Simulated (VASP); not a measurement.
# TePb (R3m) in VASP: single point with HSE06

Aim: the single point of TePb with HSE06.

Everything below comes from runs of VASP 6.6.1. Logs are shortened: lines on timing, memory, paths and dates and some standing lists are left out, and cuts for length are marked.

## Step 1: The cell of the first run

The structure is trigonal, space group R3m (No. 160). The conventional cell has a = 5.002 Å, b = 5.002 Å, c = 13.514 Å, α = 90.00°, β = 90.00°, γ = 120.00°. Pb (site symmetry 3m) has 4 Te at 3.15 to 3.25 Å within 4.1 Å. Within 4.1 Å of Te (site symmetry 3m) lie 4 Pb at 3.15 to 3.25 Å.

## Step 2: Single point, HSE06 (epitaxial 111 strain -2.9%)

Contents of POSCAR:

```
TePb
1.0
    0.2429664617      3.7795855017      3.7795855017
    3.7795855017      0.2429664617      3.7795855017
    3.7795855017      3.7795855017      0.2429664617
Pb Te
1 1
Direct
    0.0048222382      0.0048222382      0.0048222382
    0.2451777618      0.2451777618      0.2451777618
```

Contents of INCAR.step1:

```
SYSTEM = TePb
PREC = Accurate ; ENCUT = 400
EDIFF = 1E-5 ; ISMEAR = 0
SIGMA = 0.01 ; LREAL = .FALSE.
LASPH = .TRUE. ; NELM = 120
ALGO = Normal ; ISIF = 2
LWAVE = .TRUE. ; LCHARG = .FALSE.
GGA = PE ; NBANDS = 17
GGA_COMPAT = .FALSE.
```

Contents of INCAR.step2:

```
SYSTEM = TePb
PREC = Accurate ; ENCUT = 400
EDIFF = 1E-6 ; ISMEAR = 0
SIGMA = 0.01 ; LREAL = .FALSE.
LASPH = .TRUE. ; NELM = 120
ALGO = Normal ; ISIF = 2
LWAVE = .FALSE. ; LCHARG = .FALSE.
GGA = PE ; LHFCALC = .TRUE.
HFSCREEN = 0.2079 ; PRECFOCK = Normal
ISTART = 1 ; NBANDS = 17
GGA_COMPAT = .FALSE.
```

Contents of KPOINTS:

```
regular mesh
0
G
  4 4 4
  0 0 0
```

Potentials or basis: VASP PAW PBE potentials, release 64 (Pb_d, Te).

Run with:

```console
> cat potpaw_PBE.64/Pb_d/POTCAR potpaw_PBE.64/Te/POTCAR > POTCAR
> cp INCAR.step1 INCAR
> mpirun -np 1 vasp_std > vasp.out
> cp INCAR.step2 INCAR
> mpirun -np 1 vasp_std > vasp.out
```

OUTCAR:

```text
SYSTEM = TePb
   PREC = Accurate
   ENCUT = 400
   EDIFF = 1E-6
   ISMEAR = 0
   LREAL = .FALSE.
   LASPH = .TRUE.
   NELM = 120
   ISIF = 2
   GGA = PE
   LHFCALC = .TRUE.
   HFSCREEN = 0.2079
   PRECFOCK = Normal
   ISTART = 1

 ion  position               nearest neighbor table
   1  0.005  0.005  0.005-   2 3.15   2 3.15   2 3.15   2 3.25
   2  0.245  0.245  0.245-   1 3.15   1 3.15   1 3.15   1 3.25

  LATTYP: Found a trigonal (rhomboedric) cell.
 ALAT       =     5.3506603173
 COS(alpha) =     0.5631203663

  Lattice vectors:

 A1 = (   0.2429664617,   3.7795855017,   3.7795855017)
 A2 = (   3.7795855017,   0.2429664617,   3.7795855017)
 A3 = (   3.7795855017,   3.7795855017,   0.2429664617)

Analysis of symmetry for initial positions (statically):
=====================================================================
 Subroutine PRICEL returns:
 Original cell was already a primitive cell.

 Routine SETGRP: Setting up the symmetry group for a
 trigonal (rhombohedral) supercell.

 Subroutine GETGRP returns: Found  6 space group operations
 (whereof  6 operations were pure point group operations)
 out of a pool of 12 trial point group operations.

The static configuration has the point symmetry C_3v.

Analysis of symmetry for dynamics (positions and initial velocities):
=====================================================================
 Subroutine PRICEL returns:
 Original cell was already a primitive cell.

 Routine SETGRP: Setting up the symmetry group for a
 trigonal (rhombohedral) supercell.

 Subroutine GETGRP returns: Found  6 space group operations
 (whereof  6 operations were pure point group operations)
 out of a pool of 12 trial point group operations.

The dynamic configuration has the point symmetry C_3v.

 Subroutine INISYM returns: Found  6 space group operations
 (whereof  6 operations are pure point group operations),
 and found     1 'primitive' translations

----------------------------------------------------------------------------------------

                                     Primitive cell

  volume of cell :      97.5866

  direct lattice vectors                    reciprocal lattice vectors
     0.242966462  3.779585502  3.779585502    -0.145780617  0.136975311  0.136975311
     3.779585502  0.242966462  3.779585502     0.136975311 -0.145780617  0.136975311
     3.779585502  3.779585502  0.242966462     0.136975311  0.136975311 -0.145780617

  length of vectors
     5.350660317  5.350660317  5.350660317     0.242438570  0.242438570  0.242438570

  position of ions in fractional coordinates (direct lattice)
     0.004822238  0.004822238  0.004822238
     0.245177762  0.245177762  0.245177762

  ion indices of the primitive-cell ions
   primitive index   ion index
                 1           1
                 2           2

----------------------------------------------------------------------------------------

 KPOINTS: regular mesh

Automatic generation of k-mesh.
 Grid dimensions read from file:
 generate k-points for:    4    4    4

 Generating k-lattice:

  Cartesian coordinates                     Fractional coordinates (reciprocal lattice)
    -0.036445154  0.034243828  0.034243828     0.250000000  0.000000000  0.000000000
     0.034243828 -0.036445154  0.034243828     0.000000000  0.250000000  0.000000000
     0.034243828  0.034243828 -0.036445154     0.000000000  0.000000000  0.250000000

  Length of vectors
     0.060609642  0.060609642  0.060609642

  Shift w.r.t. Gamma in fractional coordinates (k-lattice)
     0.000000000  0.000000000  0.000000000

 Subroutine IBZKPT returns following result:
 ===========================================

 Found     13 irreducible k-points:

 Following reciprocal coordinates:
            Coordinates               Weight
  0.000000  0.000000  0.000000      1.000000
  0.250000  0.000000  0.000000      6.000000
  0.500000  0.000000  0.000000      3.000000
  0.250000  0.250000  0.000000      6.000000
  0.500000  0.250000  0.000000     12.000000
 -0.250000  0.250000  0.000000      6.000000
  0.500000  0.500000  0.000000      3.000000
  0.250000  0.250000  0.250000      2.000000
  0.500000  0.250000  0.250000      6.000000
 -0.250000  0.250000  0.250000      6.000000
  0.500000  0.500000  0.250000      6.000000
 -0.250000  0.500000  0.250000      6.000000
  0.500000  0.500000  0.500000      1.000000
   k-points           NKPTS =     13   k-points in BZ     NKDIM =     64   number of bands    NBANDS=     17
   number of dos      NEDOS =    301   number of ions     NIONS =      2
   total plane-waves  NPLWV =  46656
   dimension x,y,z NGX =    36 NGY =   36 NGZ =   36
   dimension x,y,z NGXF=    72 NGYF=   72 NGZF=   72
   ions per type =               1   1
   NGX,Y,Z   is equivalent  to a cutoff of  11.19, 11.19, 11.19 a.u.
   NGXF,Y,Z  is equivalent  to a cutoff of  22.37, 22.37, 22.37 a.u.
 SYSTEM =  TePb
   PREC   = accura    normal or accurate (medium, high low for compatibility)
   ISTART =      1    job   : 0-new  1-cont  2-samecut
   ICHARG =      0    charge: 1-file 2-atom 10-const
   ISPIN  =      1    spin polarized calculation?
   LNONCOLLINEAR =      F non collinear calculations
   LSORBIT =      F    spin-orbit coupling
   LASPH  =      T    aspherical Exc in radial PAW
   ENCUT  =  400.0 eV  29.40 Ry    5.42 a.u.   8.73  8.73  8.73*2*pi/ulx,y,z
   NELM   =    120;   NELMIN=  2; NELMDL=  0     # of ELM steps
   EDIFF  = 0.1E-05   stopping-criterion for ELM
   LREAL  =      F    real-space projection
   EDIFFG = 0.1E-04   stopping-criterion for IOM
   NSW    =      0    number of steps for IOM
   IBRION =     -1    ionic relax: 0-MD 1-quasi-New 2-CG
   NFREE  =      0    steps in history (QN), initial steepest desc. (CG)
   ISIF   =      2    stress and relaxation
   ISYM   =      3    0-nonsym 1-usesym 2-fastsym
   POTIM  = 0.5000    time-step for ionic-motion
   TEBEG  =    0.0;   TEEND  =   0.0 temperature during run
   PSTRESS=    0.0 pullay stress
   NELECT =      20.0000    total number of electrons
   NUPDOWN=      -1.0000    fix difference up-down
   EMIN   =  10.00;   EMAX   =-10.00  energy-range for DOS
   EFERMI =   0.00;   METHOD = LEGACY
   ISMEAR =     0;   SIGMA  =   0.01  broadening in eV -4-tet -1-fermi 0-gaus
   EFERMI_NEDOS =   21; number of points for ismear=-14 and -15
   IALGO  =     38    algorithm
   IMIX   =      1    mixing-type and parameters
     AMIX     =   0.40;   BMIX     =  1.00
     AMIX_MAG =   1.60;   BMIX_MAG =  1.00
  volume/ion in A,a.u.               =      48.79       329.27
  Fermi-wavevector in a.u.,A,eV,Ry     =   0.965209  1.823981 12.675579  0.931629
  Thomas-Fermi vector in A             =   2.094906
   LORBIT       =      0    0 simple, 1 ext, 2 COOP (PROOUT), +10 PAW based schemes
   GGA     = PE    functional components
   LHFCALC =     T    Hartree Fock is set to
   PRECFOCK=normal    Normal, Fast or Accurate (Low or Medium for compatibility)
   ENCUT4O =  -1.0   cutoff for four orbital integrals eV
   NKREDX  =     1    reduce k-point grid by
   NKREDY  =     1    reduce k-point grid by
   NKREDZ  =     1    reduce k-point grid by
   AEXX    =    0.2500 exact exchange contribution
   HFSCREEN=    0.2079 screening length (either q_TF or 0.3 A-1)
   HFSCREENC=   0.2079 screening length for correlation (either q_TF or 0.3 A-1)
   ENCUTFOCK=  -1.0 apply spherical cutoff to Coloumb kernel
   IVDW    =     0    specifies the selected vdW correction
   LEPSILON=     F    determine dielectric tensor
   LRPA    =     F    only Hartree local field effects (RPA)
 non-spin polarized calculation
 Gauss-broadening in eV      SIGMA  =   0.01
  energy-cutoff  :      400.00
  volume of cell :       97.59
 maximum number of plane-waves:      1790
 NGX is ok and might be reduce to    36

 number of electron      19.9999999 magnetization

 Free energy of the ion-electron system (eV)
  ---------------------------------------------------
  ext. energy  EPLUGINS =         0.00000000
  ---------------------------------------------------
  free energy    TOTEN  =        -8.54821710 eV

  energy without entropy =       -8.54821710  energy(sigma->0) =       -8.54821710

 E-fermi :   2.4247     XC(G=0):  -6.2534

 val. band max:        2.3149306975   @ k =  -0.2500   0.5000   0.2500
 cond. band min:       3.4677423201   @ k =   0.5000   0.5000   0.0000
 fundamental gap:      1.1528116226
 Fermi energy:         2.4246846530

 k-point     1 :       0.0000    0.0000    0.0000
  band No.  band energies     occupation
      1     -16.3415      2.00000
      2     -16.3415      2.00000
      3     -16.3365      2.00000
      4     -16.3136      2.00000
      5     -16.3136      2.00000
      6     -10.0333      2.00000
[... 9 lines left out ...]
     16      10.1706      0.00000
     17      10.9104      0.00000

 k-point     2 :       0.2500    0.0000    0.0000
  band No.  band energies     occupation
      1     -16.3469      2.00000
      2     -16.3387      2.00000
      3     -16.3334      2.00000
      4     -16.3140      2.00000
      5     -16.3127      2.00000
      6      -9.6847      2.00000
[... 9 lines left out ...]
     16       9.7423      0.00000
     17      10.6569      0.00000

 k-point     3 :       0.5000    0.0000    0.0000
  band No.  band energies     occupation
      1     -16.3521      2.00000
      2     -16.3365      2.00000
      3     -16.3309      2.00000
      4     -16.3139      2.00000
      5     -16.3113      2.00000
      6      -9.2043      2.00000
[... 9 lines left out ...]
     16      10.5509      0.00000
     17      11.1667      0.00000

 k-point     4 :       0.2500    0.2500    0.0000
  band No.  band energies     occupation
      1     -16.3495      2.00000
      2     -16.3365      2.00000
      3     -16.3314      2.00000
      4     -16.3152      2.00000
      5     -16.3121      2.00000
      6      -9.5834      2.00000
[... 9 lines left out ...]
     16      10.7264      0.00000
     17      12.0038      0.00000

 k-point     5 :       0.5000    0.2500    0.0000
  band No.  band energies     occupation
      1     -16.3538      2.00000
      2     -16.3349      2.00000
      3     -16.3283      2.00000
      4     -16.3148      2.00000
      5     -16.3118      2.00000
      6      -9.0640      2.00000
[... 9 lines left out ...]
     16      10.7494      0.00000
     17      11.6324      0.00000

 k-point     6 :      -0.2500    0.2500    0.0000
  band No.  band energies     occupation
      1     -16.3522      2.00000
      2     -16.3361      2.00000
      3     -16.3299      2.00000
      4     -16.3141      2.00000
      5     -16.3122      2.00000
      6      -9.2202      2.00000
[... 9 lines left out ...]
     16      10.5744      0.00000
     17      11.7628      0.00000

 k-point     7 :       0.5000    0.5000    0.0000
  band No.  band energies     occupation
      1     -16.3578      2.00000
      2     -16.3318      2.00000
      3     -16.3258      2.00000
      4     -16.3169      2.00000
      5     -16.3103      2.00000
      6      -8.8820      2.00000
[... 9 lines left out ...]
     16      11.5888      0.00000
     17      11.8881      0.00000

 k-point     8 :       0.2500    0.2500    0.2500
  band No.  band energies     occupation
      1     -16.3395      2.00000
      2     -16.3395      2.00000
      3     -16.3379      2.00000
      4     -16.3137      2.00000
      5     -16.3137      2.00000
      6      -9.7666      2.00000
[... 9 lines left out ...]
     16       9.6342      0.00000
     17      10.3660      0.00000

 k-point     9 :       0.5000    0.2500    0.2500
  band No.  band energies     occupation
      1     -16.3481      2.00000
      2     -16.3365      2.00000
      3     -16.3315      2.00000
      4     -16.3141      2.00000
      5     -16.3130      2.00000
      6      -9.3315      2.00000
[... 9 lines left out ...]
     16       9.9644      0.00000
     17      11.1003      0.00000

 k-point    10 :      -0.2500    0.2500    0.2500
  band No.  band energies     occupation
      1     -16.3547      2.00000
      2     -16.3341      2.00000
      3     -16.3286      2.00000
      4     -16.3154      2.00000
      5     -16.3108      2.00000
      6      -9.0604      2.00000
[... 9 lines left out ...]
     16      11.1106      0.00000
     17      11.3095      0.00000

 k-point    11 :       0.5000    0.5000    0.2500
  band No.  band energies     occupation
      1     -16.3503      2.00000
      2     -16.3345      2.00000
      3     -16.3299      2.00000
      4     -16.3154      2.00000
      5     -16.3123      2.00000
      6      -9.1873      2.00000
[... 9 lines left out ...]
     16      10.6070      0.00000
     17      11.5482      0.00000

 k-point    12 :      -0.2500    0.5000    0.2500
  band No.  band energies     occupation
      1     -16.3545      2.00000
      2     -16.3342      2.00000
      3     -16.3270      2.00000
      4     -16.3151      2.00000
      5     -16.3120      2.00000
      6      -8.8783      2.00000
[... 9 lines left out ...]
     16      11.4280      0.00000
     17      11.7126      0.00000

 k-point    13 :       0.5000    0.5000    0.5000
  band No.  band energies     occupation
      1     -16.3393      2.00000
      2     -16.3377      2.00000
      3     -16.3377      2.00000
      4     -16.3136      2.00000
      5     -16.3136      2.00000
      6      -9.4192      2.00000
[... 9 lines left out ...]
     16      10.3188      0.00000
     17      10.3188      0.00000

------------------------ aborting loop because EDIFF is reached ----------------------------------------

  FORCE on cell =-STRESS in cart. coord.  units (eV):
  Direction    XX          YY          ZZ          XY          YZ          ZX
  --------------------------------------------------------------------------------------
  -------------------------------------------------------------------------------------
  Total       -0.3842648     -0.3842648     -0.3842648      0.1512935      0.1512935      0.1512935
  in kB       -6.3088620     -6.3088620     -6.3088620      2.4839373      2.4839373      2.4839373
  external PRESSURE =      -6.3088620 kB  Pullay stress =       0.0000000 kB

 VOLUME and BASIS-vectors are now :
 -----------------------------------------------------------------------------
  energy-cutoff  :      400.00
  volume of cell :       97.59
      direct lattice vectors                 reciprocal lattice vectors
     0.242966462  3.779585502  3.779585502    -0.145780617  0.136975311  0.136975311
     3.779585502  0.242966462  3.779585502     0.136975311 -0.145780617  0.136975311
     3.779585502  3.779585502  0.242966462     0.136975311  0.136975311 -0.145780617

 POSITION                                       TOTAL-FORCE (eV/Angst)
 -----------------------------------------------------------------------------------
      0.03762      0.03762      0.03762        -0.028463     -0.028463     -0.028463
      1.91291      1.91291      1.91291         0.028463      0.028463      0.028463
 -----------------------------------------------------------------------------------
    total drift:                               -0.000403     -0.000400     -0.000400

  FREE ENERGIE OF THE ION-ELECTRON SYSTEM (eV)
  ---------------------------------------------------
  free  energy   TOTEN  =        -8.5482170952 eV

  energy  without entropy=       -8.5482170952  energy(sigma->0) =       -8.54821710
```

It took 23 min on 1 thread of Oxide Virtual Turin-like, shared host; peak memory 0.29 GiB.

What came out:

```
Free energy            : -8.5482 eV
Pressure               : -0.6 GPa
Largest force          : 0.049 eV/Å
Band gap on the k mesh : 1.15 eV (least direct gap 1.77 eV)
```

Forces on the atoms (eV/Å):
```
Pb  -0.028 -0.028 -0.028
Te   0.028  0.028  0.028
```

Stress tensor (GPa, compression positive):
```
-0.63  0.25  0.25
 0.25 -0.63  0.25
 0.25  0.25 -0.63
```

Caveat: the cell differs from its parent crystal (epitaxial 111 strain -2.9%); the structure was generated, so it needn't be the stable form of TePb; the PAW data sets were made with another functional, which shifts forces and pressure a little; spin-orbit coupling is left out, which moves the levels of the heavy elements. A k mesh can miss the band edges.
